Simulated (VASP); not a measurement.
Runs of VASP 6.6.1 on ReS. The structure is that of space group Fm-3m (No. 225), or close to it. The cells are those of the table. 

```tsv
task	cell	gap on the mesh (eV)	pressure (GPa)
relaxation of cell and atoms	relaxed from a = 3.483 Å, angles 60.0°, 2 atoms	none	0.0
single point	a = 3.679 Å, angles 60.0°, 2 atoms	none	-21.6
single point	a = 3.386 Å, angles 60.0°, 2 atoms	none	22.4
single point	a = 3.527 Å, angles 60.0°, 2 atoms	none	(a)
```

Alike in all rows: level PBE; potentials or basis VASP PAW PBE potentials, release 64 (Re, S); no spin polarisation; k mesh 14 × 14 × 14; cutoff (eV) 600; smearing gaussian 0.1 eV.

Estimate the missing entries.

(a) -6.2.

Caveats: spin-orbit coupling is left out, which moves the levels of the heavy elements; an odd number of electrons without spin polarisation forces a metal; a magnetic or distorted state may lie lower; the cell stands under tension (at least some runs); the cell stands under pressure (at least some runs).

A k mesh can miss the band edges, and the runs leave out spin-orbit coupling on Re.

A gap of «none» marks levels without a gap at the run's occupations.

Wall-clock times with 2 atoms in the input: PBE single point (3 runs), 48 to 64 s each; PBE cell relaxation, 87 s. They ran on one MPI rank of Intel Xeon 8481C. Launch command: `mpirun -np 1 vasp_std > vasp.out`. The times give a sense of scale, and aren't a controlled comparison. The hosts were shared with other jobs, which can slow a run.
